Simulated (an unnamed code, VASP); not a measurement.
## BiS in VASP and in the unnamed code

```
Bi S
1.0
     2.10927    1.21779    3.50049
    -2.10927    1.21779    3.50049
     0.00000   -2.43558    3.50049
Bi S
1 1
Direct
  0.00000 0.00000 0.00000
  0.50000 0.50000 0.50000
```

Alike in both runs: task relaxation of cell and atoms; functional HSE06; k mesh 4 × 4 × 4; occupations fermi-dirac, width 0.05 eV; no spin polarisation.

```csv
,VASP,unnamed code
version,VASP 6.6.1,unnamed code
potentials or method,"VASP PAW PBE potentials, release 64 (Bi_d, S)",unnamed-code PAW
plane-wave cutoff (eV),600,420
valence electrons in the cell,21,21
```

```csv
,VASP,unnamed code,unnamed code less VASP
"gap on the k mesh at the Fermi level, each at its own relaxed structure (eV)",none,none,-
relaxed volume (Å³/atom),25.57,25.61,+0.041
relaxed length of the cell vector where the two differ most in proportion (Å),4.198,4.195,-0.0023
```

A gap of «none» marks a metal or a gap that the smearing closes.

The k mesh is coarse, so the values compare programs but aren't converged. Spin-orbit coupling is off throughout. Noted on the unnamed code's run: the plane-wave basis is chosen anew once the cell has moved, so the energies of steps on either side of that aren't comparable.

Time and hardware:

|  | VASP | unnamed code |
| --- | --- | --- |
| wall time | not given | 35 s |
| run on | 1 core | 2 threads |
| processor | AMD EPYC 9R45 (Zen 5) | AMD EPYC 7R13 (Zen 3) |
| GPUs | none | 1 NVIDIA H100 GPU |
| launch command | `mpirun -np 1 vasp_std > vasp.out` | not recorded |

Each run was timed once on a host shared with other jobs, which can slow it. The unnamed code's time covers its whole relaxation, of 5 steps. The unnamed code was a development build. These times show the scale of the cost.
